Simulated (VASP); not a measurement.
# AlV2C (P6_3/mmc) in VASP: a series of runs

Runs on AlV2C. Level: r2SCAN. Tasks: single point.

Program: VASP 6.6.1. These are calculated values, not measurements. Logs are shortened: lines on timing, memory, paths and dates and some standing lists are left out, and cuts for length are marked.

## (1) The cell of the first run

It takes space group P6_3/mmc (No. 194, hexagonal). The conventional cell has a = 2.888 Å, b = 2.888 Å, c = 13.105 Å, α = 90.00°, β = 90.00°, γ = 120.00°. Within 3.7 Å of Al (site symmetry -6m2) lie 6 V at 2.72 Å and 6 Al at 2.89 Å and 6 C at 3.68 Å. Within 2.9 Å of V (site symmetry 3m) lie 3 C at 2.02 Å and 3 Al at 2.72 Å and 9 V at 2.81 to 2.89 Å. Within 2.7 Å of C (site symmetry -3m) lie 6 V at 2.02 Å.

## (2) Single point, r2SCAN

The input, POSCAR:

```
AlV2C
1.0
    2.8875990726      0.0000000000      0.0000000000
   -1.4437995363      2.5007341528      0.0000000000
    0.0000000000      0.0000000000     13.1048231100
Al V C
2 4 2
Direct
    0.3333333300      0.6666666700      0.2500000000
    0.6666666700      0.3333333300      0.7500000000
    0.3333333300      0.6666666700      0.5863842200
    0.6666666700      0.3333333300      0.4136157800
    0.6666666700      0.3333333300      0.0863842200
    0.3333333300      0.6666666700      0.9136157800
    0.0000000000      0.0000000000      0.0000000000
    0.0000000000      0.0000000000      0.5000000000
```

The input, INCAR.step1:

```
SYSTEM = AlV2C
  PREC = Accurate
  ENCUT = 520
  ISMEAR = 0
  SIGMA = 0.05
  LREAL = .False.
  LASPH = .True.
  NELM = 60
  NBANDS = 43
  GGA = PE
  ALGO = Normal
  EDIFF = 1E-4
  LWAVE = .True.
  LCHARG = .False.
```

The input, INCAR.step2:

```
SYSTEM = AlV2C
  PREC = Accurate
  ENCUT = 520
  EDIFF = 1E-6
  ISMEAR = 0
  SIGMA = 0.05
  LREAL = .False.
  LASPH = .True.
  NELM = 60
  ALGO = Normal
  ISIF = 2
  LWAVE = .False.
  LCHARG = .False.
  METAGGA = R2SCAN
  LMIXTAU = .True.
  NBANDS = 43
  ISTART = 1
```

The input, KPOINTS:

```
regular mesh
0
Gamma
  15 15 4
  0 0 0
```

Potentials or basis: VASP PAW PBE potentials, release 64 (Al, V_sv, C).

Run with:

```console
cat potpaw_PBE.64/Al/POTCAR potpaw_PBE.64/V_sv/POTCAR potpaw_PBE.64/C/POTCAR > POTCAR
cp INCAR.step1 INCAR
mpirun -np 1 vasp_std > vasp.out
cp INCAR.step2 INCAR
mpirun -np 1 vasp_std > vasp.out
```

OUTCAR:

```text
SYSTEM = AlV2C
   PREC = Accurate
   ENCUT = 520
   EDIFF = 1E-6
   ISMEAR = 0
   LREAL = .False.
   LASPH = .True.
   NELM = 60
   ISIF = 2
   METAGGA = R2SCAN
   ISTART = 1

 ion  position               nearest neighbor table
   1  0.333  0.667  0.250-   4 2.72   5 2.72   4 2.72   5 2.72   4 2.72   5 2.72
   2  0.667  0.333  0.750-   3 2.72   6 2.72   3 2.72   6 2.72   3 2.72   6 2.72
   3  0.333  0.667  0.586-   8 2.02   8 2.02   8 2.02   2 2.72   2 2.72   2 2.72   4 2.81   4 2.81
                             4 2.81
   4  0.667  0.333  0.414-   8 2.02   8 2.02   8 2.02   1 2.72   1 2.72   1 2.72   3 2.81   3 2.81
                             3 2.81
   5  0.667  0.333  0.086-   7 2.02   7 2.02   7 2.02   1 2.72   1 2.72   1 2.72   6 2.81   6 2.81
                             6 2.81
   6  0.333  0.667  0.914-   7 2.02   7 2.02   7 2.02   2 2.72   2 2.72   2 2.72   5 2.81   5 2.81
                             5 2.81
   7  0.000  0.000  0.000-   5 2.02   6 2.02   6 2.02   5 2.02   5 2.02   6 2.02
   8  0.000  0.000  0.500-   3 2.02   4 2.02   3 2.02   4 2.02   4 2.02   3 2.02

  LATTYP: Found a hexagonal cell.
 ALAT       =     2.8875990726
 C/A-ratio  =     4.5383111646

  Lattice vectors:

 A1 = (   2.8875990726,   0.0000000000,   0.0000000000)
 A2 = (  -1.4437995363,   2.5007341528,   0.0000000000)
 A3 = (   0.0000000000,   0.0000000000,  13.1048231100)

Analysis of symmetry for initial positions (statically):
=====================================================================
 Subroutine PRICEL returns:
 Original cell was already a primitive cell.

 Routine SETGRP: Setting up the symmetry group for a
 hexagonal supercell.

 Subroutine GETGRP returns: Found 24 space group operations
 (whereof 12 operations were pure point group operations)
 out of a pool of 24 trial point group operations.

The static configuration has the point symmetry D_3d.
 The point group associated with its full space group is D_6h.

Analysis of symmetry for dynamics (positions and initial velocities):
=====================================================================
 Subroutine PRICEL returns:
 Original cell was already a primitive cell.

 Routine SETGRP: Setting up the symmetry group for a
 hexagonal supercell.

 Subroutine GETGRP returns: Found 24 space group operations
 (whereof 12 operations were pure point group operations)
 out of a pool of 24 trial point group operations.

The dynamic configuration has the point symmetry D_3d.
 The point group associated with its full space group is D_6h.

 Subroutine INISYM returns: Found 24 space group operations
 (whereof 12 operations are pure point group operations),
 and found     1 'primitive' translations

----------------------------------------------------------------------------------------

                                     Primitive cell

  volume of cell :      94.6315

  direct lattice vectors                    reciprocal lattice vectors
     2.887599073  0.000000000  0.000000000     0.346308464  0.199941285  0.000000000
    -1.443799536  2.500734153  0.000000000     0.000000000  0.399882570  0.000000000
     0.000000000  0.000000000 13.104823110     0.000000000  0.000000000  0.076307783

  length of vectors
     2.887599073  2.887599073 13.104823110     0.399882570  0.399882570  0.076307783

  position of ions in fractional coordinates (direct lattice)
     0.333333330  0.666666670  0.250000000
     0.666666670  0.333333330  0.750000000
     0.333333330  0.666666670  0.586384220
     0.666666670  0.333333330  0.413615780
     0.666666670  0.333333330  0.086384220
     0.333333330  0.666666670  0.913615780
     0.000000000  0.000000000  0.000000000
     0.000000000  0.000000000  0.500000000

  ion indices of the primitive-cell ions
   primitive index   ion index
                 1           1
                 2           2
                 3           3
                 4           4
                 5           5
                 6           6
                 7           7
                 8           8

----------------------------------------------------------------------------------------

 KPOINTS: regular mesh

Automatic generation of k-mesh.
 Grid dimensions read from file:
 generate k-points for:   15   15    4

 Generating k-lattice:

  Cartesian coordinates                     Fractional coordinates (reciprocal lattice)
     0.023087231  0.013329419  0.000000000     0.066666667  0.000000000  0.000000000
     0.000000000  0.026658838  0.000000000     0.000000000  0.066666667  0.000000000
     0.000000000  0.000000000  0.019076946     0.000000000  0.000000000  0.250000000

  Length of vectors
     0.026658838  0.026658838  0.019076946

  Shift w.r.t. Gamma in fractional coordinates (k-lattice)
     0.000000000  0.000000000  0.000000000

 Subroutine IBZKPT returns following result:
 ===========================================

 Found     81 irreducible k-points:

 Following reciprocal coordinates:
            Coordinates               Weight
  0.000000  0.000000  0.000000      1.000000
  0.066667  0.000000  0.000000      6.000000
  0.133333  0.000000  0.000000      6.000000
  0.200000  0.000000  0.000000      6.000000
  0.266667  0.000000  0.000000      6.000000
  0.333333 -0.000000  0.000000      6.000000
[... 16 lines left out ...]
  0.333333  0.200000  0.000000     12.000000
  0.400000  0.200000  0.000000      6.000000
 [... further k-points ...]
   k-points           NKPTS =     81   k-points in BZ     NKDIM =     81   number of bands    NBANDS=     43
   number of dos      NEDOS =    301   number of ions     NIONS =      8
   total plane-waves  NPLWV =  56448
   dimension x,y,z NGX =    24 NGY =   24 NGZ =   98
   dimension x,y,z NGXF=    48 NGYF=   48 NGZF=  196
   ions per type =               2   4   2
   NGX,Y,Z   is equivalent  to a cutoff of  13.82, 13.82, 12.43 a.u.
   NGXF,Y,Z  is equivalent  to a cutoff of  27.63, 27.63, 24.86 a.u.
 SYSTEM =  AlV2C
   PREC   = accura    normal or accurate (medium, high low for compatibility)
   ISTART =      1    job   : 0-new  1-cont  2-samecut
   ICHARG =      0    charge: 1-file 2-atom 10-const
   ISPIN  =      1    spin polarized calculation?
   LNONCOLLINEAR =      F non collinear calculations
   LSORBIT =      F    spin-orbit coupling
   LASPH  =      T    aspherical Exc in radial PAW
   ENCUT  =  520.0 eV  38.22 Ry    6.18 a.u.   5.37  5.37 24.37*2*pi/ulx,y,z
   NELM   =     60;   NELMIN=  2; NELMDL=  0     # of ELM steps
   EDIFF  = 0.1E-05   stopping-criterion for ELM
   LREAL  =      F    real-space projection
   EDIFFG = 0.1E-04   stopping-criterion for IOM
   NSW    =      0    number of steps for IOM
   IBRION =     -1    ionic relax: 0-MD 1-quasi-New 2-CG
   NFREE  =      0    steps in history (QN), initial steepest desc. (CG)
   ISIF   =      2    stress and relaxation
   ISYM   =      2    0-nonsym 1-usesym 2-fastsym
   POTIM  = 0.5000    time-step for ionic-motion
   TEBEG  =    0.0;   TEEND  =   0.0 temperature during run
   PSTRESS=    0.0 pullay stress
   NELECT =      66.0000    total number of electrons
   NUPDOWN=      -1.0000    fix difference up-down
   EMIN   =  10.00;   EMAX   =-10.00  energy-range for DOS
   EFERMI =   0.00;   METHOD = LEGACY
   ISMEAR =     0;   SIGMA  =   0.05  broadening in eV -4-tet -1-fermi 0-gaus
   EFERMI_NEDOS =   21; number of points for ismear=-14 and -15
   IALGO  =     38    algorithm
   IMIX   =      4    mixing-type and parameters
     AMIX     =   0.40;   BMIX     =  1.00
     AMIX_MAG =   1.60;   BMIX_MAG =  1.00
  volume/ion in A,a.u.               =      11.83        79.83
  Fermi-wavevector in a.u.,A,eV,Ry     =   1.451814  2.743530 28.677865  2.107764
  Thomas-Fermi vector in A             =   2.569268
   LORBIT       =      0    0 simple, 1 ext, 2 COOP (PROOUT), +10 PAW based schemes
   METAGGA = R2SCAN    functional components
   LHFCALC =     F    Hartree Fock is set to
   AEXX    =    0.0000 exact exchange contribution
   IVDW    =     0    specifies the selected vdW correction
   LEPSILON=     F    determine dielectric tensor
   LRPA    =     F    only Hartree local field effects (RPA)
 non-spin polarized calculation
 Gauss-broadening in eV      SIGMA  =   0.05
  energy-cutoff  :      520.00
  volume of cell :       94.63
 maximum number of plane-waves:      2605
 NGX is ok and might be reduce to    24

 number of electron      66.0000013 magnetization

 Free energy of the ion-electron system (eV)
  ---------------------------------------------------
  ext. energy  EPLUGINS =         0.00000000
  ---------------------------------------------------
  free energy    TOTEN  =       -94.57448582 eV

  energy without entropy =      -94.56614977  energy(sigma->0) =      -94.57031780

 E-fermi :   9.7059     XC(G=0): -13.2057

 val. band max:        9.6977739197   @ k =   0.2000   0.0000   0.2500
 cond. band min:       9.7063034153   @ k =   0.2000   0.0667   0.5000
 fundamental gap:      0.0085294956
 Fermi energy:         9.7059470046

 k-point     1 :       0.0000    0.0000    0.0000
  band No.  band energies     occupation
      1     -57.4042      2.00000
      2     -57.4041      2.00000
      3     -57.3451      2.00000
      4     -57.3450      2.00000
      5     -30.3355      2.00000
      6     -30.3328      2.00000
[... 35 lines left out ...]
     42      11.1824      0.00000
     43      13.0311      0.00000

 k-point     2 :       0.0667    0.0000    0.0000
  band No.  band energies     occupation
      1     -57.4013      2.00000
      2     -57.4012      2.00000
      3     -57.3433      2.00000
      4     -57.3432      2.00000
      5     -30.3308      2.00000
      6     -30.3283      2.00000
[... 1004 lines left out ...]
 k-point    24 :       0.4000    0.2000    0.0000
  band No.  band energies     occupation
      1     -57.3221      2.00000
      2     -57.3221      2.00000
      3     -57.3100      2.00000
      4     -57.3100      2.00000
      5     -30.3131      2.00000
      6     -30.3127      2.00000
[... 35 lines left out ...]
     42      12.1040      0.00000
     43      12.4394      0.00000

 [... further k-points ...]

------------------------ aborting loop because EDIFF is reached ----------------------------------------

  FORCE on cell =-STRESS in cart. coord.  units (eV):
  Direction    XX          YY          ZZ          XY          YZ          ZX
  --------------------------------------------------------------------------------------
  -------------------------------------------------------------------------------------
  Total       -0.2653010     -0.2653010     -0.0360885     -0.0000000      0.0000000      0.0000000
  in kB       -4.4917327     -4.4917327     -0.6110031     -0.0000000      0.0000000      0.0000000
  external PRESSURE =      -3.1981561 kB  Pullay stress =       0.0000000 kB

 VOLUME and BASIS-vectors are now :
 -----------------------------------------------------------------------------
  energy-cutoff  :      520.00
  volume of cell :       94.63
      direct lattice vectors                 reciprocal lattice vectors
     2.887599073  0.000000000  0.000000000     0.346308464  0.199941285  0.000000000
    -1.443799536  2.500734153  0.000000000     0.000000000  0.399882570  0.000000000
     0.000000000  0.000000000 13.104823110     0.000000000  0.000000000  0.076307783

 POSITION                                       TOTAL-FORCE (eV/Angst)
 -----------------------------------------------------------------------------------
     -0.00000      1.66716      3.27621         0.000000      0.000000      0.000000
      1.44380      0.83358      9.82862         0.000000     -0.000000      0.000000
     -0.00000      1.66716      7.68446         0.000000     -0.000000     -0.132642
      1.44380      0.83358      5.42036        -0.000000      0.000000      0.132642
      1.44380      0.83358      1.13205        -0.000000      0.000000     -0.132642
     -0.00000      1.66716     11.97277         0.000000     -0.000000      0.132642
      0.00000      0.00000      0.00000         0.000000      0.000000      0.000000
      0.00000      0.00000      6.55241         0.000000      0.000000      0.000000
 -----------------------------------------------------------------------------------
    total drift:                               -0.000019      0.000011     -0.000001

  FREE ENERGIE OF THE ION-ELECTRON SYSTEM (eV)
  ---------------------------------------------------
  free  energy   TOTEN  =       -94.5744858214 eV

  energy  without entropy=      -94.5661497735  energy(sigma->0) =      -94.57031780
```

Wall time 20 min (1 thread of Intel Xeon Platinum 8488C (Sapphire Rapids), shared host); peak memory 0.42 GiB.

What came out:

```
Free energy            : -94.5745 eV
Pressure               : -0.3 GPa
Largest force          : 0.133 eV/Å
Band gap on the k mesh : zero (bands 33 and 34 overlap by 1.77 eV)
```

Forces on the atoms (eV/Å):
```
Al   0.000  0.000  0.000
Al   0.000  0.000  0.000
V    0.000  0.000 -0.133
V    0.000  0.000  0.133
V    0.000  0.000 -0.133
V    0.000  0.000  0.133
C    0.000  0.000  0.000
C    0.000  0.000  0.000
```

Stress tensor (GPa, compression positive):
```
-0.45  0.00  0.00
 0.00 -0.45  0.00
 0.00  0.00 -0.06
```

Caveat: the PAW data sets were made with another functional, which shifts forces and pressure a little.

## (3) Single point, r2SCAN

POSCAR is that of step 2.

The input, INCAR.step1:

```
PREC = Accurate ; ENCUT = 520
ISMEAR = 0 ; SIGMA = 0.05
LREAL = False ; LASPH = True
NELM = 80 ; NBANDS = 43
GGA = PE ; ALGO = Normal
EDIFF = 1E-4 ; LWAVE = True
LCHARG = False
```

The input, INCAR.step2:

```
PREC = Accurate ; ENCUT = 520
EDIFF = 1E-6 ; ISMEAR = 0
SIGMA = 0.05 ; LREAL = False
LASPH = True ; NELM = 80
ALGO = Normal ; ISIF = 2
LWAVE = False ; LCHARG = False
METAGGA = R2SCAN ; LMIXTAU = True
NBANDS = 43 ; ISTART = 1
```

The input, KPOINTS:

```
regular mesh
0
Gamma
  15 15 4
```

Potentials or basis: VASP PAW PBE potentials, release 64 (Al, V_sv, C).

Run with:

```console
cat potpaw_PBE.64/Al/POTCAR potpaw_PBE.64/V_sv/POTCAR potpaw_PBE.64/C/POTCAR > POTCAR
cp INCAR.step1 INCAR
mpirun -np 1 vasp_std > vasp.out
cp INCAR.step2 INCAR
mpirun -np 1 vasp_std > vasp.out
```

Run time: 17 min. Hardware: 1 thread of Intel Xeon Platinum 8488C (Sapphire Rapids), shared host; peak memory 0.42 GiB.

Results (log left out):

```yaml
Free_energy: -94.5745 eV
Pressure: -0.3 GPa
Largest_force: 0.133 eV/Å
Band_gap_on_the_k_mesh: zero (bands 33 and 34 overlap by 1.77 eV)
```

Forces in eV/Å, atoms in the order of the input:
```
Al   0.000  0.000  0.000
Al   0.000  0.000  0.000
V    0.000  0.000 -0.133
V    0.000  0.000  0.133
V    0.000  0.000 -0.133
V    0.000  0.000  0.133
C    0.000  0.000  0.000
C    0.000  0.000  0.000
```

Stress tensor (GPa, compression positive):
```
-0.45  0.00  0.00
 0.00 -0.45  0.00
 0.00  0.00 -0.06
```

Levels at points of the mesh, in eV from the Fermi level:
```
           k point  band 29  band 30  band 31  band 32  band 33  band 34  band 35  band 36  band 37  band 38
(0.00, 0.00, 0.00)    -1.07    -0.68    -0.23    -0.23    -0.22    -0.22     0.53     0.53     0.57     0.57
(0.00, 0.00, 0.50)    -0.84    -0.84    -0.22    -0.22    -0.22    -0.22     0.55     0.55     0.55     0.55
```

Caveat: the PAW data sets were made with another functional, which shifts forces and pressure a little.

## (4) Single point, r2SCAN

This run uses another cell than the first one, of 13.25 Å³/atom.

Changes to POSCAR since step 3:

```diff
@@ -2,5 +2,5 @@
 1.0
-    2.8875990726      0.0000000000      0.0000000000
-   -1.4437995363      2.5007341528      0.0000000000
-    0.0000000000      0.0000000000     13.1048231100
+    2.9987682306      0.0000000000      0.0000000000
+   -1.4993841153      2.5970094677      0.0000000000
+    0.0000000000      0.0000000000     13.6093433409
 Al V C
```

Changes to INCAR.step1 since step 3:

```diff
@@ -3,3 +3,3 @@
 LREAL = False ; LASPH = True
-NELM = 80 ; NBANDS = 43
+NELM = 100 ; NBANDS = 43
 GGA = PE ; ALGO = Normal
```

The input, INCAR.step2:

```
PREC = Accurate ; ENCUT = 520
EDIFF = 1E-7 ; ISMEAR = 0
SIGMA = 0.05 ; LREAL = False
LASPH = True ; NELM = 100
ALGO = Normal ; ISIF = 2
LWAVE = False ; LCHARG = False
METAGGA = R2SCAN ; LMIXTAU = True
NBANDS = 43 ; ISTART = 1
```

KPOINTS is that of step 3.

Run with:

```console
cat potpaw_PBE.64/Al/POTCAR potpaw_PBE.64/V_sv/POTCAR potpaw_PBE.64/C/POTCAR > POTCAR
cp INCAR.step1 INCAR
mpirun -np 1 vasp_std > vasp.out
cp INCAR.step2 INCAR
mpirun -np 1 vasp_std > vasp.out
```

Wall time 21 min (1 thread of Intel Xeon Platinum 8488C (Sapphire Rapids), shared host); peak memory 0.46 GiB.

It converged, with:

| Quantity | Value |
| --- | --- |
| Free energy | -93.7976 eV |
| Pressure | -19.7 GPa |
| Largest force | 1.116 eV/Å |
| Band gap on the k mesh | zero (bands 33 and 34 overlap by 1.48 eV) |

Forces on the atoms (eV/Å):
```
Al   0.000  0.000  0.000
Al   0.000  0.000  0.000
V    0.000  0.000 -1.116
V    0.000  0.000  1.116
V    0.000  0.000 -1.116
V    0.000  0.000  1.116
C    0.000  0.000  0.000
C    0.000  0.000  0.000
```

Stress tensor (GPa, compression positive):
```
-19.49   0.00   0.00
  0.00 -19.49   0.00
  0.00   0.00 -20.23
```

Levels at points of the mesh, in eV from the Fermi level:
```tsv
k point	band 29	band 30	band 31	band 32	band 33	band 34	band 35	band 36	band 37	band 38
(0.00, 0.00, 0.00)	-0.93	-0.58	-0.19	-0.19	-0.18	-0.18	0.43	0.43	0.47	0.47
(0.00, 0.00, 0.50)	-0.71	-0.71	-0.19	-0.19	-0.19	-0.19	0.45	0.45	0.45	0.45
```

Caveat: the cell stands under tension; the PAW data sets were made with another functional, which shifts forces and pressure a little.
